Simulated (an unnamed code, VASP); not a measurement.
**Two plane-wave programs on Hf4Cl3**

```
CELL_PARAMETERS angstrom
5.73173 0.00000 0.00000
0.00000 5.73173 0.00000
0.00000 0.00000 5.73173
ATOMIC_POSITIONS crystal
Hf 0.50000 0.00000 0.00000
Hf 0.00000 0.50000 0.00000
Hf 0.00000 0.00000 0.50000
Hf 0.50000 0.50000 0.50000
Cl 0.00000 0.50000 0.50000
Cl 0.50000 0.00000 0.50000
Cl 0.50000 0.50000 0.00000
```

Alike in both runs: task relaxation of cell and atoms; functional PBE; k mesh 3 × 3 × 3; occupations gaussian, width 0.2 eV; no spin polarisation.

```csv
,VASP,unnamed code
version,VASP 6.6.1,unnamed code
potentials or method,"VASP PAW PBE potentials, release 64 (Hf_pv, Cl), cutoff 500 eV","scalar-relativistic, plane waves, PAW"
valence electrons in the cell,61,125
```

|  | VASP | unnamed code | unnamed code less VASP |
| --- | --- | --- | --- |
| gap on the k mesh at the Fermi level, each at its own relaxed structure (eV) | none | none | - |
| relaxed volume (Å³/atom) | 18.92 | 19.04 | +0.124 |
| relaxed cell length with the largest relative difference (Å) | 5.097 | 5.108 | +0.0111 |

A gap of «none» marks a metal or a gap that the smearing closes. VASP's potentials hold 61 valence electrons a cell and the unnamed code's 125, so a difference there can come from the potentials and not from the codes.

The k mesh is coarse, so the values compare programs but aren't converged. Spin-orbit coupling is off throughout. Noted on VASP's run: the volume moved by over 15 %.

Run times:

- unnamed code: 39 s of wall time on 1 thread of an Intel Xeon at 2.7 GHz, started by `dft run input.yaml --threads 1 --pin off --max-ram 2560MiB --backend cpu --events-out ev --progress --plain --runs-dir out`.

Each run was timed once on a host shared with other jobs, which can slow it. The unnamed code's time covers its whole relaxation, of 5 steps. The unnamed code was a development build. These times show the scale of the cost.
